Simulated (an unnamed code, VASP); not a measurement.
One calculation of InGa5P6, two programs

```
CELL_PARAMETERS angstrom
3.76564 0.00000 0.00000
0.00000 3.76564 0.00000
0.00000 0.00000 15.22611
ATOMIC_POSITIONS crystal
In 0.00000 0.00000 0.50000
Ga 0.00000 0.00000 0.83941
Ga 0.50000 0.50000 0.00000
Ga 0.00000 0.00000 0.16059
Ga 0.50000 0.50000 0.32553
Ga 0.50000 0.50000 0.67447
P 0.00000 0.00000 0.00000
P 0.50000 0.50000 0.15815
P 0.00000 0.00000 0.31959
P 0.50000 0.50000 0.50000
P 0.00000 0.00000 0.68041
P 0.50000 0.50000 0.84185
```

Alike in both runs: functional PBE; k mesh 4 × 4 × 1; occupations gaussian, width 0.1 eV; no spin polarisation.

The unnamed code relaxed the structure, and its values are those at the end. VASP's run is a single point on that final structure, the one shown.

|  | VASP | unnamed code |
| --- | --- | --- |
| version | VASP 6.6.1 | unnamed code |
| potentials or method | VASP PAW PBE potentials, release 64 (In_d, Ga_d, P) | scalar-relativistic, plane waves, PAW |
| plane-wave cutoff (eV) | 520 | 420 |
| valence electrons in the cell | 108 | 108 |

```tsv
	VASP	unnamed code	unnamed code less VASP
gap on the k mesh at the Fermi level (eV)	none	none	-
pressure (GPa)	-0.1	0.0	+0.05
rms of the force components (eV/Å)	0.007	0.007	-0.0001
```

A gap of «none» marks a metal or a gap that the smearing closes. The functional is the same, so the differences come from potentials, cutoffs and numerics.

The k mesh is coarse, so the values compare programs but aren't converged.

How long it took:

- unnamed code: 105 s of wall time on 1 thread of an Intel Xeon at 2.5 GHz (Skylake/Cascade Lake), started by `dft run input.yaml --threads 1 --pin off --max-ram 2560MiB --backend cpu --events-out ev --progress --plain --runs-dir out`.

Each time is that of a single run on a shared host, so it is rough. The unnamed code's time covers its whole relaxation, of 6 steps. The unnamed code was a development build.
